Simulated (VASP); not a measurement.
# Rb3Zn2 (P-3m1) in VASP: notebook

The runs below take Rb3Zn2 through single point, with PBE.

Everything below comes from runs of VASP 6.6.1. Logs are shortened: lines on timing, memory, paths and dates and some standing lists are left out, and cuts for length are marked.

**1. The cell of the first run**

The structure is trigonal, space group P-3m1 (No. 164). The conventional cell has a = 5.985 Å, b = 5.985 Å, c = 8.093 Å, α = 90.00°, β = 90.00°, γ = 120.00°. Rb (site symmetry 3m) has 5 Zn at 3.64 to 4.45 Å and 6 Rb at 4.36 to 4.40 Å within 4.8 Å. Within 4.7 Å of Rb (site symmetry -3m) lie 6 Zn at 3.58 Å and 6 Rb at 4.40 Å. Within 4.7 Å of Zn (site symmetry 3m) lie 8 Rb at 3.58 to 4.45 Å and 3 Zn at 3.92 Å.

The cell was generated, and may not be a known phase.

**2. Single point, PBE**

The input, INCAR:

```
PREC = Accurate
ENCUT = 500
EDIFF = 1E-6
ISMEAR = 0
SIGMA = 0.1
LREAL = F
LASPH = T
NELM = 120
ALGO = Normal
ISIF = 2
LWAVE = F
LCHARG = F
GGA = PE
NBANDS = 34
GGA_COMPAT = F
```

The input, KPOINTS:

```
Automatic mesh
0
Gamma
  3 3 2
```

The input, POSCAR:

```
Rb3Zn2
1.0
    5.9854417901      0.0000000000      0.0000000000
   -2.9927208950      5.1835446431      0.0000000000
    0.0000000000      0.0000000000      8.0931448105
Rb Zn
3 2
Direct
    0.3333333333      0.6666666667      0.6639384558
    0.6666666667      0.3333333333      0.3360615442
    0.0000000000      0.0000000000      0.0000000000
    0.3333333333      0.6666666667      0.1140054004
    0.6666666667      0.3333333333      0.8859945996
```

Potentials or basis: VASP PAW PBE potentials, release 64 (Rb_sv, Zn).

Launch:

```sh
cat potpaw_PBE.64/Rb_sv/POTCAR potpaw_PBE.64/Zn/POTCAR > POTCAR
mpirun -np 1 vasp_std > vasp.out
```

OUTCAR:

```text
PREC = Accurate
   ENCUT = 500
   EDIFF = 1E-6
   ISMEAR = 0
   LREAL = F
   LASPH = T
   NELM = 120
   ISIF = 2
   GGA = PE

 ion  position               nearest neighbor table
   1  0.333  0.667  0.664-   4 3.64   5 3.90   5 3.90   5 3.90   2 4.36   2 4.36   2 4.36   3 4.40
                             3 4.40   3 4.40
   2  0.667  0.333  0.336-   5 3.64   4 3.90   4 3.90   4 3.90   1 4.36   1 4.36   1 4.36   3 4.40
                             3 4.40   3 4.40
   3  0.000  0.000  0.000-   4 3.58   5 3.58   4 3.58   5 3.58   5 3.58   4 3.58   1 4.40   2 4.40
                             1 4.40   2 4.40   1 4.40   2 4.40
   4  0.333  0.667  0.114-   3 3.58   3 3.58   3 3.58   1 3.64   2 3.90   2 3.90   2 3.90
   5  0.667  0.333  0.886-   3 3.58   3 3.58   3 3.58   2 3.64   1 3.90   1 3.90   1 3.90

  LATTYP: Found a hexagonal cell.
 ALAT       =     5.9854417901
 C/A-ratio  =     1.3521382538

  Lattice vectors:

 A1 = (   5.9854417901,   0.0000000000,   0.0000000000)
 A2 = (  -2.9927208950,   5.1835446431,   0.0000000000)
 A3 = (   0.0000000000,   0.0000000000,   8.0931448105)

Analysis of symmetry for initial positions (statically):
=====================================================================
 Subroutine PRICEL returns:
 Original cell was already a primitive cell.

 Routine SETGRP: Setting up the symmetry group for a
 hexagonal supercell.

 Subroutine GETGRP returns: Found 12 space group operations
 (whereof 12 operations were pure point group operations)
 out of a pool of 24 trial point group operations.

The static configuration has the point symmetry D_3d.

Analysis of symmetry for dynamics (positions and initial velocities):
=====================================================================
 Subroutine PRICEL returns:
 Original cell was already a primitive cell.

 Routine SETGRP: Setting up the symmetry group for a
 hexagonal supercell.

 Subroutine GETGRP returns: Found 12 space group operations
 (whereof 12 operations were pure point group operations)
 out of a pool of 24 trial point group operations.

The dynamic configuration has the point symmetry D_3d.

 Subroutine INISYM returns: Found 12 space group operations
 (whereof 12 operations are pure point group operations),
 and found     1 'primitive' translations

----------------------------------------------------------------------------------------

                                     Primitive cell

  volume of cell :     251.0963

  direct lattice vectors                    reciprocal lattice vectors
     5.985441790  0.000000000  0.000000000     0.167072045  0.096459090  0.000000000
    -2.992720895  5.183544643  0.000000000     0.000000000  0.192918180  0.000000000
     0.000000000  0.000000000  8.093144811     0.000000000  0.000000000  0.123561363

  length of vectors
     5.985441790  5.985441790  8.093144811     0.192918180  0.192918180  0.123561363

  position of ions in fractional coordinates (direct lattice)
     0.333333333  0.666666667  0.663938456
     0.666666667  0.333333333  0.336061544
     0.000000000  0.000000000  0.000000000
     0.333333333  0.666666667  0.114005400
     0.666666667  0.333333333  0.885994600

  ion indices of the primitive-cell ions
   primitive index   ion index
                 1           1
                 2           2
                 3           3
                 4           4
                 5           5

----------------------------------------------------------------------------------------

 KPOINTS: Automatic mesh

Automatic generation of k-mesh.
 Grid dimensions read from file:
 generate k-points for:    3    3    2

 Generating k-lattice:

  Cartesian coordinates                     Fractional coordinates (reciprocal lattice)
     0.055690682  0.032153030  0.000000000     0.333333333  0.000000000  0.000000000
     0.000000000  0.064306060  0.000000000     0.000000000  0.333333333  0.000000000
     0.000000000  0.000000000  0.061780681     0.000000000  0.000000000  0.500000000

  Length of vectors
     0.064306060  0.064306060  0.061780681

  Shift w.r.t. Gamma in fractional coordinates (k-lattice)
     0.000000000  0.000000000  0.000000000

 Subroutine IBZKPT returns following result:
 ===========================================

 Found      6 irreducible k-points:

 Following reciprocal coordinates:
            Coordinates               Weight
  0.000000  0.000000  0.000000      1.000000
  0.333333  0.000000  0.000000      6.000000
  0.333333  0.333333  0.000000      2.000000
  0.000000  0.000000  0.500000      1.000000
  0.333333  0.000000  0.500000      6.000000
  0.333333  0.333333  0.500000      2.000000
   k-points           NKPTS =      6   k-points in BZ     NKDIM =      6   number of bands    NBANDS=     34
   number of dos      NEDOS =    301   number of ions     NIONS =      5
   total plane-waves  NPLWV = 138240
   dimension x,y,z NGX =    48 NGY =   48 NGZ =   60
   dimension x,y,z NGXF=    96 NGYF=   96 NGZF=  120
   ions per type =               3   2
   NGX,Y,Z   is equivalent  to a cutoff of  13.33, 13.33, 12.32 a.u.
   NGXF,Y,Z  is equivalent  to a cutoff of  26.66, 26.66, 24.65 a.u.
 SYSTEM =  unknown system
   PREC   = accura    normal or accurate (medium, high low for compatibility)
   ISTART =      0    job   : 0-new  1-cont  2-samecut
   ICHARG =      2    charge: 1-file 2-atom 10-const
   ISPIN  =      1    spin polarized calculation?
   LNONCOLLINEAR =      F non collinear calculations
   LSORBIT =      F    spin-orbit coupling
   LASPH  =      T    aspherical Exc in radial PAW
   ENCUT  =  500.0 eV  36.75 Ry    6.06 a.u.  10.91 10.91 14.76*2*pi/ulx,y,z
   NELM   =    120;   NELMIN=  2; NELMDL= -5     # of ELM steps
   EDIFF  = 0.1E-05   stopping-criterion for ELM
   LREAL  =      F    real-space projection
   EDIFFG = 0.1E-04   stopping-criterion for IOM
   NSW    =      0    number of steps for IOM
   IBRION =     -1    ionic relax: 0-MD 1-quasi-New 2-CG
   NFREE  =      0    steps in history (QN), initial steepest desc. (CG)
   ISIF   =      2    stress and relaxation
   ISYM   =      2    0-nonsym 1-usesym 2-fastsym
   POTIM  = 0.5000    time-step for ionic-motion
   TEBEG  =    0.0;   TEEND  =   0.0 temperature during run
   PSTRESS=    0.0 pullay stress
   NELECT =      51.0000    total number of electrons
   NUPDOWN=      -1.0000    fix difference up-down
   EMIN   =  10.00;   EMAX   =-10.00  energy-range for DOS
   EFERMI =   0.00;   METHOD = LEGACY
   ISMEAR =     0;   SIGMA  =   0.10  broadening in eV -4-tet -1-fermi 0-gaus
   EFERMI_NEDOS =   21; number of points for ismear=-14 and -15
   IALGO  =     38    algorithm
   IMIX   =      4    mixing-type and parameters
     AMIX     =   0.40;   BMIX     =  1.00
     AMIX_MAG =   1.60;   BMIX_MAG =  1.00
  volume/ion in A,a.u.               =      50.22       338.90
  Fermi-wavevector in a.u.,A,eV,Ry     =   0.962317  1.818515 12.599726  0.926054
  Thomas-Fermi vector in A             =   2.091765
   LORBIT       =      0    0 simple, 1 ext, 2 COOP (PROOUT), +10 PAW based schemes
   GGA     = PE    functional components
   LHFCALC =     F    Hartree Fock is set to
   AEXX    =    0.0000 exact exchange contribution
   IVDW    =     0    specifies the selected vdW correction
   LEPSILON=     F    determine dielectric tensor
   LRPA    =     F    only Hartree local field effects (RPA)
 non-spin polarized calculation
 Gauss-broadening in eV      SIGMA  =   0.10
  energy-cutoff  :      500.00
  volume of cell :      251.10
 maximum number of plane-waves:      6381
 NGX is ok and might be reduce to    48

 number of electron      50.9999980 magnetization

 Free energy of the ion-electron system (eV)
  ---------------------------------------------------
  ext. energy  EPLUGINS =         0.00000000
  ---------------------------------------------------
  free energy    TOTEN  =        -4.03016488 eV

  energy without entropy =       -4.00472964  energy(sigma->0) =       -4.01744726

 E-fermi :   0.6293     XC(G=0):  -6.7818

 val. band max:        0.5886643772   @ k =   0.3333   0.0000   0.0000
 cond. band min:       0.7149888598   @ k =   0.3333   0.0000   0.5000
 fundamental gap:      0.1263244826
 Fermi energy:         0.6292513334

 k-point     1 :       0.0000    0.0000    0.0000
  band No.  band energies     occupation
      1     -27.9568      2.00000
      2     -27.9422      2.00000
      3     -27.7168      2.00000
      4     -12.1039      2.00000
      5     -12.0948      2.00000
      6     -12.0948      2.00000
[... 26 lines left out ...]
     33       3.1499      0.00000
     34       4.1919      0.00000

 k-point     2 :       0.3333    0.0000    0.0000
  band No.  band energies     occupation
      1     -27.9534      2.00000
      2     -27.9451      2.00000
      3     -27.7168      2.00000
      4     -12.1341      2.00000
      5     -12.1266      2.00000
      6     -12.1179      2.00000
[... 26 lines left out ...]
     33       3.4639      0.00000
     34       3.8516      0.00000

 k-point     3 :       0.3333    0.3333    0.0000
  band No.  band energies     occupation
      1     -27.9491      2.00000
      2     -27.9491      2.00000
      3     -27.7168      2.00000
      4     -12.1214      2.00000
      5     -12.1183      2.00000
      6     -12.1183      2.00000
[... 26 lines left out ...]
     33       3.5187      0.00000
     34       4.1320      0.00000

 k-point     4 :       0.0000    0.0000    0.5000
  band No.  band energies     occupation
      1     -27.9564      2.00000
      2     -27.9426      2.00000
      3     -27.7167      2.00000
      4     -12.1124      2.00000
      5     -12.1022      2.00000
      6     -12.1022      2.00000
[... 26 lines left out ...]
     33       3.2279      0.00000
     34       3.4384      0.00000

 k-point     5 :       0.3333    0.0000    0.5000
  band No.  band energies     occupation
      1     -27.9533      2.00000
      2     -27.9452      2.00000
      3     -27.7168      2.00000
      4     -12.1401      2.00000
      5     -12.1140      2.00000
      6     -12.1071      2.00000
[... 26 lines left out ...]
     33       3.7627      0.00000
     34       3.9817      0.00000

 k-point     6 :       0.3333    0.3333    0.5000
  band No.  band energies     occupation
      1     -27.9491      2.00000
      2     -27.9491      2.00000
      3     -27.7168      2.00000
      4     -12.1461      2.00000
      5     -12.1461      2.00000
      6     -12.1423      2.00000
[... 26 lines left out ...]
     33       3.5789      0.00000
     34       3.5789      0.00000

------------------------ aborting loop because EDIFF is reached ----------------------------------------

  FORCE on cell =-STRESS in cart. coord.  units (eV):
  Direction    XX          YY          ZZ          XY          YZ          ZX
  --------------------------------------------------------------------------------------
  -------------------------------------------------------------------------------------
  Total        0.4573074      0.4573074      0.9618388      0.0000000     -0.0000000      0.0000000
  in kB        2.9179543      2.9179543      6.1372313      0.0000000     -0.0000000      0.0000000
  external PRESSURE =       3.9910466 kB  Pullay stress =       0.0000000 kB

 VOLUME and BASIS-vectors are now :
 -----------------------------------------------------------------------------
  energy-cutoff  :      500.00
  volume of cell :      251.10
      direct lattice vectors                 reciprocal lattice vectors
     5.985441790  0.000000000  0.000000000     0.167072045  0.096459090  0.000000000
    -2.992720895  5.183544643  0.000000000     0.000000000  0.192918180  0.000000000
     0.000000000  0.000000000  8.093144811     0.000000000  0.000000000  0.123561363

 POSITION                                       TOTAL-FORCE (eV/Angst)
 -----------------------------------------------------------------------------------
     -0.00000      3.45570      5.37335        -0.000000      0.000000     -0.083935
      2.99272      1.72785      2.71979         0.000000     -0.000000      0.083935
      0.00000      0.00000      0.00000         0.000000     -0.000000      0.000000
     -0.00000      3.45570      0.92266        -0.000000      0.000000      0.057066
      2.99272      1.72785      7.17048         0.000000     -0.000000     -0.057066
 -----------------------------------------------------------------------------------
    total drift:                               -0.000000      0.000000     -0.000000

  FREE ENERGIE OF THE ION-ELECTRON SYSTEM (eV)
  ---------------------------------------------------
  free  energy   TOTEN  =        -4.0301648806 eV

  energy  without entropy=       -4.0047296407  energy(sigma->0) =       -4.01744726
```

Wall time 79 s (1 thread of Intel Xeon (Emerald Rapids), shared host); peak memory 0.36 GiB.

What came out:

| Item | Value |
| --- | --- |
| Free energy | -4.0302 eV |
| Pressure | 0.4 GPa |
| Largest force | 0.084 eV/Å |
| Band gap on the k mesh | zero (an odd number of electrons rules out a gap without spin polarisation) |

Forces on the atoms (eV/Å):
```
Rb   0.000  0.000 -0.084
Rb   0.000  0.000  0.084
Rb   0.000  0.000  0.000
Zn   0.000  0.000  0.057
Zn   0.000  0.000 -0.057
```

Levels at points of the mesh, in eV from the Fermi level:
```
           k point  band 22  band 23  band 24  band 25  band 26  band 27  band 28  band 29
(0.00, 0.00, 0.00)    -7.35    -4.87    -2.85    -0.71     0.25     0.25     0.99     1.76
(0.00, 0.00, 0.50)    -7.35    -4.74    -3.05    -0.42     0.16     0.16     0.32     1.93
```

Caveat: the k points lie up to 0.40 Å⁻¹ apart, too coarse for converged energies and pressures of a metal.

**3. Single point, PBE**

The input, INCAR:

```
PREC = Accurate ; ENCUT = 500
EDIFF = 1E-6 ; ISMEAR = 0
SIGMA = 0.2 ; LREAL = F
LASPH = T ; NELM = 120
ALGO = Normal ; ISIF = 2
LWAVE = F ; LCHARG = T
GGA = PE ; LELF = T
LVHAR = T ; NBANDS = 34
GGA_COMPAT = F
```

The input, KPOINTS:

```
regular mesh
0
Gamma
  4 4 2
```

POSCAR, as its differences from that of step 2:

```diff
@@ -2,4 +2,4 @@
 1.0
-    5.9854417901      0.0000000000      0.0000000000
-   -2.9927208950      5.1835446431      0.0000000000
+    5.9854417901     -0.0000000034      0.0000000000
+   -2.9927208921      5.1835446448      0.0000000000
     0.0000000000      0.0000000000      8.0931448105
```

Potentials or basis: VASP PAW PBE potentials, release 64 (Rb_sv, Zn).

Launch:

```sh
cat potpaw_PBE.64/Rb_sv/POTCAR potpaw_PBE.64/Zn/POTCAR > POTCAR
mpirun -np 1 vasp_std > vasp.out
```

Run time: 64 s. Hardware: 1 thread of Intel Xeon 8481C, shared host; peak memory 0.37 GiB.

The run converged. Its results:

* Free energy: -4.1116 eV
* Pressure: 0.4 GPa
* Largest force: 0.044 eV/Å
* Band gap on the k mesh: zero (an odd number of electrons rules out a gap without spin polarisation)

Forces on the atoms (eV/Å):
```
Rb   0.000  0.000 -0.044
Rb   0.000  0.000  0.044
Rb   0.000  0.000  0.000
Zn   0.000  0.000  0.020
Zn   0.000  0.000 -0.020
```

Levels at points of the mesh, in eV from the Fermi level:
```tsv
k point	band 21	band 22	band 23	band 24	band 25	band 26	band 27	band 28	band 29	band 30
(0.00, 0.00, 0.00)	-7.24	-7.24	-4.77	-2.76	-0.69	0.36	0.36	1.06	1.81	1.81
(0.50, 0.00, 0.00)	-7.26	-7.24	-3.82	-3.51	-0.58	0.60	0.62	0.66	0.81	1.76
(0.00, 0.00, 0.50)	-7.24	-7.24	-4.64	-2.98	-0.37	0.26	0.26	0.37	1.99	1.99
(0.50, 0.00, 0.50)	-7.25	-7.24	-3.72	-3.46	-0.95	-0.11	0.55	0.89	1.02	1.89
```

Caveat: the k points lie up to 0.39 Å⁻¹ apart, too coarse for converged energies and pressures of a metal.

The gap in the log of VASP goes by the Fermi energy; the results here count the filled bands.